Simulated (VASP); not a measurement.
# TaTe in VASP: notebook

TaTe is run at these levels: BLYP, PBE, PBE+D4; tasks: single point, relaxation of cell and atoms.

All numbers are computed with VASP 6.6.1; they aren't measurements. Logs are shortened: lines on timing, memory, paths and dates and some standing lists are left out, and cuts for length are marked.

### 1 The cell of the first run

Symmetry: Pm-3m, No. 221, cubic system. The conventional cell has a = 3.489 Å, b = 3.489 Å, c = 3.489 Å, α = 90.00°, β = 90.00°, γ = 90.00°. Within 4.0 Å of Ta (site symmetry m-3m) lie 8 Te at 3.02 Å and 6 Ta at 3.49 Å. Within 4.0 Å of Te (site symmetry m-3m) lie 8 Ta at 3.02 Å and 6 Te at 3.49 Å.

### 2 Single point, BLYP

INCAR

```
PREC = Accurate
ENCUT = 500
EDIFF = 1E-6
ISMEAR = -1
SIGMA = 0.05
LREAL = False
LASPH = True
NELM = 120
ALGO = Normal
ISIF = 2
LWAVE = False
LCHARG = False
GGA = B5
ALDAX = 1.0
AGGAX = 1.0
AGGAC = 1.0
ALDAC = 0.0
NBANDS = 16
GGA_COMPAT = False
```

KPOINTS

```
Automatic mesh
0
Gamma
  7 7 7
```

POSCAR

```
TaTe
1.0
    3.4894764069      0.0000000000      0.0000000000
    0.0000000000      3.4894764069      0.0000000000
    0.0000000000      0.0000000000      3.4894764069
Ta Te
1 1
Direct
    0.0000000000      0.0000000000      0.0000000000
    0.5000000000      0.5000000000      0.5000000000
```

Potentials or basis: VASP PAW PBE potentials, release 64 (Ta_pv, Te).

On the command line:

```bash
$ cat potpaw_PBE.64/Ta_pv/POTCAR potpaw_PBE.64/Te/POTCAR > POTCAR
$ mpirun -np 1 vasp_std > vasp.out
```

OUTCAR:

```text
PREC = Accurate
   ENCUT = 500
   EDIFF = 1E-6
   ISMEAR = -1
   LREAL = False
   LASPH = True
   NELM = 120
   ISIF = 2
   GGA = B5

 ion  position               nearest neighbor table
   1  0.000  0.000  0.000-   2 3.02   2 3.02   2 3.02   2 3.02   2 3.02   2 3.02   2 3.02   2 3.02

   2  0.500  0.500  0.500-   1 3.02   1 3.02   1 3.02   1 3.02   1 3.02   1 3.02   1 3.02   1 3.02

  LATTYP: Found a simple cubic cell.
 ALAT       =     3.4894764069

  Lattice vectors:

 A1 = (   3.4894764069,   0.0000000000,   0.0000000000)
 A2 = (   0.0000000000,   3.4894764069,   0.0000000000)
 A3 = (   0.0000000000,   0.0000000000,   3.4894764069)

Analysis of symmetry for initial positions (statically):
=====================================================================
 Subroutine PRICEL returns:
 Original cell was already a primitive cell.

 Routine SETGRP: Setting up the symmetry group for a
 simple cubic supercell.

 Subroutine GETGRP returns: Found 48 space group operations
 (whereof 48 operations were pure point group operations)
 out of a pool of 48 trial point group operations.

The static configuration has the point symmetry O_h .

Analysis of symmetry for dynamics (positions and initial velocities):
=====================================================================
 Subroutine PRICEL returns:
 Original cell was already a primitive cell.

 Routine SETGRP: Setting up the symmetry group for a
 simple cubic supercell.

 Subroutine GETGRP returns: Found 48 space group operations
 (whereof 48 operations were pure point group operations)
 out of a pool of 48 trial point group operations.

The dynamic configuration has the point symmetry O_h .

 Subroutine INISYM returns: Found 48 space group operations
 (whereof 48 operations are pure point group operations),
 and found     1 'primitive' translations

----------------------------------------------------------------------------------------

                                     Primitive cell

  volume of cell :      42.4894

  direct lattice vectors                    reciprocal lattice vectors
     3.489476407  0.000000000  0.000000000     0.286575945  0.000000000  0.000000000
     0.000000000  3.489476407  0.000000000     0.000000000  0.286575945  0.000000000
     0.000000000  0.000000000  3.489476407     0.000000000  0.000000000  0.286575945

  length of vectors
     3.489476407  3.489476407  3.489476407     0.286575945  0.286575945  0.286575945

  position of ions in fractional coordinates (direct lattice)
     0.000000000  0.000000000  0.000000000
[... 67 lines left out ...]
   ISPIN  =      1    spin polarized calculation?
   LNONCOLLINEAR =      F non collinear calculations
   LSORBIT =      F    spin-orbit coupling
   LASPH  =      T    aspherical Exc in radial PAW
   ENCUT  =  500.0 eV  36.75 Ry    6.06 a.u.   6.36  6.36  6.36*2*pi/ulx,y,z
   NELM   =    120;   NELMIN=  2; NELMDL= -5     # of ELM steps
   EDIFF  = 0.1E-05   stopping-criterion for ELM
   LREAL  =      F    real-space projection
[... 7 lines left out ...]
   TEBEG  =    0.0;   TEEND  =   0.0 temperature during run
   PSTRESS=    0.0 pullay stress
   NELECT =      17.0000    total number of electrons
   NUPDOWN=      -1.0000    fix difference up-down
   EMIN   =  10.00;   EMAX   =-10.00  energy-range for DOS
   EFERMI =   0.00;   METHOD = LEGACY
   ISMEAR =    -1;   SIGMA  =   0.05  broadening in eV -4-tet -1-fermi 0-gaus
   EFERMI_NEDOS =   21; number of points for ismear=-14 and -15
   IALGO  =     38    algorithm
   IMIX   =      4    mixing-type and parameters
     AMIX     =   0.40;   BMIX     =  1.00
     AMIX_MAG =   1.60;   BMIX_MAG =  1.00
  volume/ion in A,a.u.               =      21.24       143.37
  Fermi-wavevector in a.u.,A,eV,Ry     =   1.206325  2.279623 19.799459  1.455219
  Thomas-Fermi vector in A             =   2.341995
   LORBIT       =      0    0 simple, 1 ext, 2 COOP (PROOUT), +10 PAW based schemes
   GGA     = B5    functional components
   LHFCALC =     F    Hartree Fock is set to
   AEXX    =    0.0000 exact exchange contribution
   IVDW    =     0    specifies the selected vdW correction
   LEPSILON=     F    determine dielectric tensor
   LRPA    =     F    only Hartree local field effects (RPA)
 non-spin polarized calculation
  energy-cutoff  :      500.00
  volume of cell :       42.49
 maximum number of plane-waves:      1092
 NGX is ok and might be reduce to    28
   NGX = 13   NGY = 13   NGZ = 13

 number of electron      16.9999996 magnetization

 Free energy of the ion-electron system (eV)
  ---------------------------------------------------
  ext. energy  EPLUGINS =         0.00000000
  ---------------------------------------------------
  free energy    TOTEN  =       -11.95439864 eV

  energy without entropy =      -11.93579900  energy(sigma->0) =      -11.94509882

 E-fermi :   9.5727     XC(G=0): -10.9511

 val. band max:        9.5288265609   @ k =   0.4286   0.4286   0.1429
 cond. band min:       9.5788618278   @ k =   0.2857   0.1429   0.1429
 fundamental gap:      0.0500352669
 Fermi energy:         9.5726600766

 k-point     1 :       0.0000    0.0000    0.0000
  band No.  band energies     occupation
      1     -25.4346      2.00000
      2     -25.4346      2.00000
      3     -25.4346      2.00000
      4      -4.9190      2.00000
      5       6.9825      2.00000
      6       6.9825      2.00000
[... 357 lines left out ...]
      3     -25.5186      2.00000
      4      -1.4368      2.00000
      5       3.3961      2.00000
      6       3.3961      2.00000
[... 8 lines left out ...]
     15      14.6887      0.00000
     16      15.7889      0.00000

------------------------ aborting loop because EDIFF is reached ----------------------------------------

  FORCE on cell =-STRESS in cart. coord.  units (eV):
  Direction    XX          YY          ZZ          XY          YZ          ZX
  --------------------------------------------------------------------------------------
  -------------------------------------------------------------------------------------
  Total        0.1406555      0.1406555      0.1406555      0.0000000      0.0000000      0.0000000
  in kB        5.3037931      5.3037931      5.3037931      0.0000000      0.0000000      0.0000000
  external PRESSURE =       5.3037931 kB  Pullay stress =       0.0000000 kB

 VOLUME and BASIS-vectors are now :
 -----------------------------------------------------------------------------
  energy-cutoff  :      500.00
  volume of cell :       42.49
      direct lattice vectors                 reciprocal lattice vectors
     3.489476407  0.000000000  0.000000000     0.286575945  0.000000000  0.000000000
     0.000000000  3.489476407  0.000000000     0.000000000  0.286575945  0.000000000
     0.000000000  0.000000000  3.489476407     0.000000000  0.000000000  0.286575945

 POSITION                                       TOTAL-FORCE (eV/Angst)
 -----------------------------------------------------------------------------------
      0.00000      0.00000      0.00000         0.000000      0.000000      0.000000
      1.74474      1.74474      1.74474         0.000000      0.000000      0.000000
 -----------------------------------------------------------------------------------
    total drift:                               -0.000000      0.000000     -0.000000

  FREE ENERGIE OF THE ION-ELECTRON SYSTEM (eV)
  ---------------------------------------------------
  free  energy   TOTEN  =       -11.9543986366 eV

  energy  without entropy=      -11.9357990047  energy(sigma->0) =      -11.94509882
```

OSZICAR:

```text
N       E                     dE             d eps       ncg     rms          rms(c)
DAV:   1     0.101283969405E+03    0.10128E+03   -0.77757E+03   640   0.917E+02
DAV:   2    -0.954892402521E+01   -0.11083E+03   -0.10635E+03   864   0.245E+02
DAV:   3    -0.124179686339E+02   -0.28690E+01   -0.28481E+01   712   0.371E+01
DAV:   4    -0.124448671467E+02   -0.26899E-01   -0.26895E-01   816   0.396E+00
DAV:   5    -0.124453862289E+02   -0.51908E-03   -0.51908E-03   736   0.526E-01    0.111E+01
DAV:   6    -0.119771633255E+02    0.46822E+00   -0.80517E-01   688   0.742E+00    0.535E+00
DAV:   7    -0.119565755118E+02    0.20588E-01   -0.81241E-02   728   0.191E+00    0.214E+00
DAV:   8    -0.119539764875E+02    0.25990E-02   -0.15575E-02   688   0.738E-01    0.230E-01
DAV:   9    -0.119542211570E+02   -0.24467E-03   -0.57517E-04   824   0.164E-01    0.140E-01
DAV:  10    -0.119543866788E+02   -0.16552E-03   -0.25868E-04   688   0.122E-01    0.218E-02
DAV:  11    -0.119543998968E+02   -0.13218E-04   -0.10939E-05   856   0.264E-02    0.164E-02
DAV:  12    -0.119543985994E+02    0.12974E-05   -0.18440E-06   648   0.109E-02    0.929E-04
DAV:  13    -0.119543986366E+02   -0.37207E-07   -0.46622E-08   384   0.161E-03
   1 F= -.11954399E+02 E0= -.11945099E+02  d E =-.185996E-01
```

stdout:

```text
POSCAR found type information on POSCAR TaTe
 POSCAR found :  2 types and       2 ions
 scaLAPACK will be used
 -----------------------------------------------------------------------------
|                                                                             |
|                                                                             |
|     You enforced a specific xc type in the INCAR file but a different       |
|     I HOPE YOU KNOW WHAT YOU ARE DOING!                                     |
|                                                                             |
 -----------------------------------------------------------------------------

 LDA part: xc-table for (Slater(with rela. corr.)+VWN5), standard interpolation
 POSCAR, INCAR and KPOINTS ok, starting setup
 FFT: planning ... GRIDC
 FFT: planning ... GRID_SOFT
 FFT: planning ... GRID
 WAVECAR not read
 entering main loop
```

It took 22 s on 1 thread of Intel Xeon (Emerald Rapids), shared host; peak memory 0.16 GiB.

What came out:

* Free energy: -11.9544 eV
* Pressure: 0.5 GPa
* Band gap on the k mesh: zero (an odd number of electrons rules out a gap without spin polarisation)

Levels at points of the mesh, in eV from the Fermi level:
```
           k point  band 5  band 6  band 7  band 8  band 9  band 10  band 11  band 12
(0.00, 0.00, 0.00)   -2.59   -2.59   -1.58   -1.58   -1.58     1.14     1.14     1.14
```

Caveat: the PAW data sets were made with another functional, which shifts forces and pressure a little; spin-orbit coupling is left out, which moves the levels of the heavy elements; an odd number of electrons without spin polarisation forces a metal; a magnetic or distorted state may lie lower.

### 3 Single point, PBE (atoms moved at random)

INCAR

```
SYSTEM = TaTe
PREC = Accurate ; ENCUT = 500
EDIFF = 1E-6 ; ISMEAR = -1
SIGMA = 0.05 ; LREAL = .FALSE.
LASPH = .TRUE. ; NELM = 120
ALGO = Normal ; ISIF = 2
LWAVE = .FALSE. ; LCHARG = .FALSE.
GGA = PE ; NBANDS = 16
GGA_COMPAT = .FALSE.
```

KPOINTS

```
regular mesh
0
G
  7 7 7
  0 0 0
```

POSCAR

```
TaTe
1.0
    3.6169455900      0.0000000000      0.0000000000
    0.0000000000      3.6169455900      0.0000000000
    0.0000000000      0.0000000000      3.6169455900
Ta Te
1 1
Direct
   -0.0055980000      0.0032170000     -0.0009000000
    0.5081290000      0.5077520000      0.4998350000
```

Potentials or basis: VASP PAW PBE potentials, release 64 (Ta_pv, Te).

On the command line:

```bash
$ cat potpaw_PBE.64/Ta_pv/POTCAR potpaw_PBE.64/Te/POTCAR > POTCAR
$ mpirun -np 1 vasp_std > vasp.out
```

Run time: 1.7 min. Hardware: 1 thread of Intel Xeon 8481C, shared host; peak memory 0.26 GiB.

Results (log left out):

```yaml
Free_energy: -14.1201 eV
Pressure: -16.4 GPa
Largest_force: 0.038 eV/Å
Band_gap_on_the_k_mesh: zero (an odd number of electrons rules out a gap without spin polarisation)
```

Forces in eV/Å, atoms in the order of the input:
```
Ta   0.036  0.012  0.002
Te  -0.036 -0.012 -0.002
```

Stress tensor (GPa, compression positive):
```
-16.39   0.07   0.01
  0.07 -16.41   0.00
  0.01   0.00 -16.42
```

Levels at points of the mesh, in eV from the Fermi level:
| k point | band 6 | band 7 | band 8 | band 9 | band 10 | band 11 |
| --- | --- | --- | --- | --- | --- | --- |
| (0.00, 0.00, 0.00) | -2.26 | -1.59 | -1.59 | -1.54 | 0.44 | 1.02 |

Caveat: the cell differs from its parent crystal (atoms moved at random); the cell stands under tension; spin-orbit coupling is left out, which moves the levels of the heavy elements; an odd number of electrons without spin polarisation forces a metal; a magnetic or distorted state may lie lower.

### 4 Single point, PBE+D4

This run uses another cell than the first one, of 19.45 Å³/atom.

INCAR

```
ALGO = Normal ; EDIFF = 1E-6
ENCUT = 500 ; GGA = PE
GGA_COMPAT = False ; ISIF = 2
ISMEAR = -1 ; IVDW = 13
LASPH = True ; LCHARG = False
LREAL = False ; LWAVE = False
NBANDS = 16 ; NELM = 120
PREC = Accurate ; SIGMA = 0.05
```

KPOINTS

```
k-points
0
Gamma
  7 7 7
```

POSCAR

```
TaTe
1.0
    3.3884587731      0.0000000000      0.0000000000
    0.0000000000      3.3884587731      0.0000000000
    0.0000000000      0.0000000000      3.3884587731
Ta Te
1 1
Direct
    0.0000000000      0.0000000000      0.0000000000
    0.5000000000      0.5000000000      0.5000000000
```

On the command line:

```bash
$ cat potpaw_PBE.64/Ta_pv/POTCAR potpaw_PBE.64/Te/POTCAR > POTCAR
$ mpirun -np 1 vasp_std > vasp.out
```

Wall time 15 s (1 thread of Intel Xeon 8481C, shared host); peak memory 0.16 GiB.

Results (log left out):

| Property | Result |
| --- | --- |
| Free energy | -15.5730 eV |
| Pressure | 0.0 GPa |
| Band gap on the k mesh | zero (an odd number of electrons rules out a gap without spin polarisation) |
| Dispersion energy per atom | -0.510 eV |

Levels at points of the mesh, in eV from the Fermi level:
```
           k point  band 4  band 5  band 6  band 7  band 8  band 9  band 10  band 11  band 12  band 13
(0.00, 0.00, 0.00)  -15.17   -3.02   -3.02   -1.52   -1.52   -1.52     1.37     1.37     1.37     2.29
```

Caveat: spin-orbit coupling is left out, which moves the levels of the heavy elements; an odd number of electrons without spin polarisation forces a metal; a magnetic or distorted state may lie lower.

[end of part 1 of 2]

The gap in the log of VASP goes by the Fermi energy; the results here count the filled bands.